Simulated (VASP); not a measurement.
# LiMg2 (R32) in VASP: further runs

LiMg2 is run at these levels: LDA; tasks: single point, relaxation of cell and atoms.

Everything below comes from runs of VASP 6.6.1. Logs are shortened: lines on timing, memory, paths and dates and some standing lists are left out, and cuts for length are marked.

## Step 1: The cell of the first run

The structure is trigonal, space group R32 (No. 155). Conventional cell: a = 5.353 Å, b = 5.353 Å, c = 14.790 Å, α = 90.00°, β = 90.00°, γ = 120.00°. Within 4.0 Å of Li (site symmetry 3) lie 9 Mg at 3.03 to 3.09 Å and 3 Li at 3.09 Å. Within 4.0 Å of Mg (site symmetry 2) lie 4 Li at 3.03 to 3.05 Å and 8 Mg at 3.05 to 3.11 Å. Mg (site symmetry 32) has 6 Mg at 3.05 Å and 6 Li at 3.09 Å within 4.0 Å.

## Step 2: Single point, LDA

Contents of INCAR:

```
  PREC = Accurate
  ENCUT = 520
  EDIFF = 1E-7
  ISMEAR = 0
  SIGMA = 0.1
  LREAL = False
  LASPH = True
  NELM = 100
  ALGO = Normal
  ISIF = 2
  LWAVE = False
  LCHARG = True
  GGA = CA
  LELF = True
  LVHAR = True
  NBANDS = 16
```

Contents of KPOINTS:

```
regular mesh
0
Gamma
  9 9 9
```

Contents of POSCAR:

```
LiMg2
1.0
    2.6767055719      1.5453966825      4.9301276663
   -2.6767055719      1.5453966825      4.9301276663
    0.0000000000     -3.0907933650      4.9301276663
Li Mg
2 4
Direct
    0.8332767356      0.8332767356      0.8332767356
    0.1667232644      0.1667232644      0.1667232644
    0.3300522327      0.0000000000      0.6699477673
    0.0000000000      0.6699477673      0.3300522327
    0.5000000000      0.5000000000      0.5000000000
    0.6699477673      0.3300522327      0.0000000000
```

Potentials or basis: VASP PAW LDA potentials, release 64 (Li_sv, Mg).

On the command line:

```
$ cat potpaw_LDA.64/Li_sv/POTCAR potpaw_LDA.64/Mg/POTCAR > POTCAR
$ mpirun -np 1 vasp_std > vasp.out
```

OUTCAR:

```text
PREC = Accurate
   ENCUT = 520
   EDIFF = 1E-7
   ISMEAR = 0
   LREAL = False
   LASPH = True
   NELM = 100
   ISIF = 2
   GGA = CA

 ion  position               nearest neighbor table
   1  0.833  0.833  0.833-   6 3.03   4 3.03   3 3.03   3 3.05   6 3.05   4 3.05   5 3.09   5 3.09
                             5 3.09
   2  0.167  0.167  0.167-   6 3.03   4 3.03   3 3.03   4 3.05   6 3.05   3 3.05   5 3.09   5 3.09
                             5 3.09
   3  0.330  0.000  0.670-   1 3.03   2 3.03   1 3.05   2 3.05   5 3.05   5 3.05   6 3.06   4 3.06
                             6 3.11   4 3.11   4 3.11   6 3.11
   4  0.000  0.670  0.330-   1 3.03   2 3.03   2 3.05   1 3.05   5 3.05   5 3.05   6 3.06   3 3.06
                             6 3.11   3 3.11   3 3.11   6 3.11
   5  0.500  0.500  0.500-   3 3.05   4 3.05   6 3.05   6 3.05   3 3.05   4 3.05   1 3.09   2 3.09
                             1 3.09   2 3.09   1 3.09   2 3.09
   6  0.670  0.330  0.000-   1 3.03   2 3.03   1 3.05   2 3.05   5 3.05   5 3.05   4 3.06   3 3.06
                             3 3.11   4 3.11   3 3.11   4 3.11

  LATTYP: Found a trigonal (rhomboedric) cell.
 ALAT       =     5.8188626407
 COS(alpha) =     0.5767909065

  Lattice vectors:

 A1 = (   2.6767055719,   1.5453966825,   4.9301276663)
 A2 = (  -2.6767055719,   1.5453966825,   4.9301276663)
 A3 = (   0.0000000000,  -3.0907933650,   4.9301276663)

Analysis of symmetry for initial positions (statically):
=====================================================================
 Subroutine PRICEL returns:
 Original cell was already a primitive cell.

 Routine SETGRP: Setting up the symmetry group for a
 trigonal (rhombohedral) supercell.

 Subroutine GETGRP returns: Found  6 space group operations
 (whereof  6 operations were pure point group operations)
 out of a pool of 12 trial point group operations.

The static configuration has the point symmetry D_3 .

Analysis of symmetry for dynamics (positions and initial velocities):
=====================================================================
 Subroutine PRICEL returns:
 Original cell was already a primitive cell.

 Routine SETGRP: Setting up the symmetry group for a
 trigonal (rhombohedral) supercell.

 Subroutine GETGRP returns: Found  6 space group operations
 (whereof  6 operations were pure point group operations)
 out of a pool of 12 trial point group operations.

The dynamic configuration has the point symmetry D_3 .

 Subroutine INISYM returns: Found  6 space group operations
 (whereof  6 operations are pure point group operations),
 and found     1 'primitive' translations

----------------------------------------------------------------------------------------

                                     Primitive cell

  volume of cell :     122.3630

  direct lattice vectors                    reciprocal lattice vectors
     2.676705572  1.545396683  4.930127666     0.186796787  0.107847175  0.067611501
    -2.676705572  1.545396683  4.930127666    -0.186796787  0.107847175  0.067611501
     0.000000000 -3.090793365  4.930127666     0.000000000 -0.215694350  0.067611501

  length of vectors
     5.818862641  5.818862641  5.818862641     0.226042845  0.226042845  0.226042845

  position of ions in fractional coordinates (direct lattice)
     0.833276736  0.833276736  0.833276736
     0.166723264  0.166723264  0.166723264
     0.330052233  1.000000000  0.669947767
     1.000000000  0.669947767  0.330052233
     0.500000000  0.500000000  0.500000000
     0.669947767  0.330052233  1.000000000

  ion indices of the primitive-cell ions
   primitive index   ion index
                 1           1
                 2           2
                 3           3
                 4           4
                 5           5
                 6           6

----------------------------------------------------------------------------------------

 KPOINTS: regular mesh

Automatic generation of k-mesh.
 Grid dimensions read from file:
 generate k-points for:    9    9    9

 Generating k-lattice:

  Cartesian coordinates                     Fractional coordinates (reciprocal lattice)
     0.020755199  0.011983019  0.007512389     0.111111111 -0.000000000  0.000000000
    -0.020755199  0.011983019  0.007512389    -0.000000000  0.111111111  0.000000000
     0.000000000 -0.023966039  0.007512389     0.000000000  0.000000000  0.111111111

  Length of vectors
     0.025115872  0.025115872  0.025115872

  Shift w.r.t. Gamma in fractional coordinates (k-lattice)
     0.000000000  0.000000000  0.000000000

 Subroutine IBZKPT returns following result:
 ===========================================

 Found     85 irreducible k-points:

 Following reciprocal coordinates:
            Coordinates               Weight
  0.000000  0.000000  0.000000      1.000000
  0.111111  0.000000  0.000000      6.000000
  0.222222  0.000000 -0.000000      6.000000
  0.333333  0.000000 -0.000000      6.000000
  0.444444  0.000000 -0.000000      6.000000
  0.111111  0.111111 -0.000000      6.000000
[... 16 lines left out ...]
 -0.333333  0.333333  0.000000      6.000000
  0.444444  0.444444 -0.000000      6.000000
 [... further k-points ...]
   k-points           NKPTS =     85   k-points in BZ     NKDIM =     85   number of bands    NBANDS=     16
   number of dos      NEDOS =    301   number of ions     NIONS =      6
   total plane-waves  NPLWV = 110592
   dimension x,y,z NGX =    48 NGY =   48 NGZ =   48
   dimension x,y,z NGXF=    96 NGYF=   96 NGZF=   96
   ions per type =               2   4
   NGX,Y,Z   is equivalent  to a cutoff of  13.71, 13.71, 13.71 a.u.
   NGXF,Y,Z  is equivalent  to a cutoff of  27.43, 27.43, 27.43 a.u.
 SYSTEM =  unknown system
   PREC   = accura    normal or accurate (medium, high low for compatibility)
   ISTART =      0    job   : 0-new  1-cont  2-samecut
   ICHARG =      2    charge: 1-file 2-atom 10-const
   ISPIN  =      1    spin polarized calculation?
   LNONCOLLINEAR =      F non collinear calculations
   LSORBIT =      F    spin-orbit coupling
   LASPH  =      T    aspherical Exc in radial PAW
   ENCUT  =  520.0 eV  38.22 Ry    6.18 a.u.  10.82 10.82 10.82*2*pi/ulx,y,z
   NELM   =    100;   NELMIN=  2; NELMDL= -5     # of ELM steps
   EDIFF  = 0.1E-06   stopping-criterion for ELM
   LREAL  =      F    real-space projection
   EDIFFG = 0.1E-05   stopping-criterion for IOM
   NSW    =      0    number of steps for IOM
   IBRION =     -1    ionic relax: 0-MD 1-quasi-New 2-CG
   NFREE  =      0    steps in history (QN), initial steepest desc. (CG)
   ISIF   =      2    stress and relaxation
   ISYM   =      2    0-nonsym 1-usesym 2-fastsym
   POTIM  = 0.5000    time-step for ionic-motion
   TEBEG  =    0.0;   TEEND  =   0.0 temperature during run
   PSTRESS=    0.0 pullay stress
   NELECT =      14.0000    total number of electrons
   NUPDOWN=      -1.0000    fix difference up-down
   EMIN   =  10.00;   EMAX   =-10.00  energy-range for DOS
   EFERMI =   0.00;   METHOD = LEGACY
   ISMEAR =     0;   SIGMA  =   0.10  broadening in eV -4-tet -1-fermi 0-gaus
   EFERMI_NEDOS =   21; number of points for ismear=-14 and -15
   IALGO  =     38    algorithm
   IMIX   =      4    mixing-type and parameters
     AMIX     =   0.40;   BMIX     =  1.00
     AMIX_MAG =   1.60;   BMIX_MAG =  1.00
  volume/ion in A,a.u.               =      20.39       137.62
  Fermi-wavevector in a.u.,A,eV,Ry     =   0.794757  1.501872  8.593959  0.631638
  Thomas-Fermi vector in A             =   1.900951
   LORBIT       =      0    0 simple, 1 ext, 2 COOP (PROOUT), +10 PAW based schemes
   GGA     = CA    functional components
   LHFCALC =     F    Hartree Fock is set to
   AEXX    =    0.0000 exact exchange contribution
   IVDW    =     0    specifies the selected vdW correction
   LEPSILON=     F    determine dielectric tensor
   LRPA    =     F    only Hartree local field effects (RPA)
 non-spin polarized calculation
 Gauss-broadening in eV      SIGMA  =   0.10
  energy-cutoff  :      520.00
  volume of cell :      122.36
 maximum number of plane-waves:      3310
 NGX is ok and might be reduce to    48

 number of electron      14.0000004 magnetization

 Free energy of the ion-electron system (eV)
  ---------------------------------------------------
  ext. energy  EPLUGINS =         0.00000000
  ---------------------------------------------------
  free energy    TOTEN  =       -11.58216303 eV

  energy without entropy =      -11.56862567  energy(sigma->0) =      -11.57539435

 E-fermi :   2.1233     XC(G=0):  -8.4696

 val. band max:        2.1111664241   @ k =  -0.3333  -0.3333   0.2222
 cond. band min:       2.1281524678   @ k =  -0.4444   0.4444   0.2222
 fundamental gap:      0.0169860437
 Fermi energy:         2.1233074627

 k-point     1 :       0.0000    0.0000    0.0000
  band No.  band energies     occupation
      1     -43.1741      2.00000
      2     -43.1648      2.00000
      3      -4.1709      2.00000
      4       1.0738      2.00000
      5       2.1668      0.53828
      6       2.6795      0.00000
[... 8 lines left out ...]
     15       5.3015      0.00000
     16       5.8254      0.00000

 k-point     2 :       0.1111    0.0000    0.0000
  band No.  band energies     occupation
      1     -43.1738      2.00000
      2     -43.1650      2.00000
      3      -4.0833      2.00000
      4       1.0046      2.00000
      5       1.4139      2.00000
      6       2.0830      1.43138
[... 8 lines left out ...]
     15       6.0808      0.00000
     16       6.4920      0.00000
[... 387 lines left out ...]
      5      -1.2984      2.00000
      6       0.5855      2.00000
[... 8 lines left out ...]
     15       8.3241      0.00000
     16       8.7324      0.00000

 k-point    24 :       0.4444    0.4444   -0.0000
  band No.  band energies     occupation
      1     -43.1712      2.00000
      2     -43.1677      2.00000
      3      -2.4762      2.00000
      4      -1.4865      2.00000
      5      -0.1295      2.00000
      6       0.5587      2.00000
[... 8 lines left out ...]
     15       7.7641      0.00000
     16       8.1158      0.00000

 [... further k-points ...]

------------------------ aborting loop because EDIFF is reached ----------------------------------------

  FORCE on cell =-STRESS in cart. coord.  units (eV):
  Direction    XX          YY          ZZ          XY          YZ          ZX
  --------------------------------------------------------------------------------------
  -------------------------------------------------------------------------------------
  Total       -0.1996893     -0.1996893     -0.1712645     -0.0000000      0.0000000      0.0000000
  in kB       -2.6146614     -2.6146614     -2.2424771     -0.0000000      0.0000000      0.0000000
  external PRESSURE =      -2.4905999 kB  Pullay stress =       0.0000000 kB

 VOLUME and BASIS-vectors are now :
 -----------------------------------------------------------------------------
  energy-cutoff  :      520.00
  volume of cell :      122.36
      direct lattice vectors                 reciprocal lattice vectors
     2.676705572  1.545396683  4.930127666     0.186796787  0.107847175  0.067611501
    -2.676705572  1.545396683  4.930127666    -0.186796787  0.107847175  0.067611501
     0.000000000 -3.090793365  4.930127666     0.000000000 -0.215694350  0.067611501

 POSITION                                       TOTAL-FORCE (eV/Angst)
 -----------------------------------------------------------------------------------
      0.00000      0.00000     12.32448         0.000000      0.000000     -0.003011
      0.00000      0.00000      2.46590         0.000000      0.000000      0.003011
      0.88345     -1.56061      4.93013         0.001141      0.001977      0.000000
     -1.79325      0.01521      4.93013         0.001141     -0.001977      0.000000
      0.00000      0.00000      7.39519         0.000000     -0.000000      0.000000
      0.90980      1.54540      4.93013        -0.002283      0.000000     -0.000000
 -----------------------------------------------------------------------------------
    total drift:                               -0.000000     -0.000000      0.000000

  FREE ENERGIE OF THE ION-ELECTRON SYSTEM (eV)
  ---------------------------------------------------
  free  energy   TOTEN  =       -11.5821630305 eV

  energy  without entropy=      -11.5686256734  energy(sigma->0) =      -11.57539435
```

It took 93 s on 1 thread of Intel Xeon 6975P-C (Granite Rapids), shared host; peak memory 0.34 GiB.

Results:

| Item | Value |
| --- | --- |
| Free energy | -11.5822 eV |
| Largest force | 0.003 eV/Å |
| Band gap on the k mesh | zero (bands 7 and 8 overlap by 1.64 eV) |

Forces on the atoms (eV/Å):
```
Li   0.000  0.000 -0.003
Li   0.000  0.000  0.003
Mg   0.001  0.002  0.000
Mg   0.001 -0.002  0.000
Mg   0.000  0.000  0.000
Mg  -0.002  0.000  0.000
```

Levels at points of the mesh, in eV from the Fermi level:
| k point | band 5 | band 6 | band 7 | band 8 | band 9 | band 10 |
| --- | --- | --- | --- | --- | --- | --- |
| (0.00, 0.00, 0.00) | 0.04 | 0.56 | 0.56 | 0.58 | 0.68 | 0.81 |

Caveat: the cutoff is under 1.25 times the usual one of these potentials, so pressure, stress and relaxed cells hold a basis-set (Pulay) error.

(Continued in part 2 of 2.)
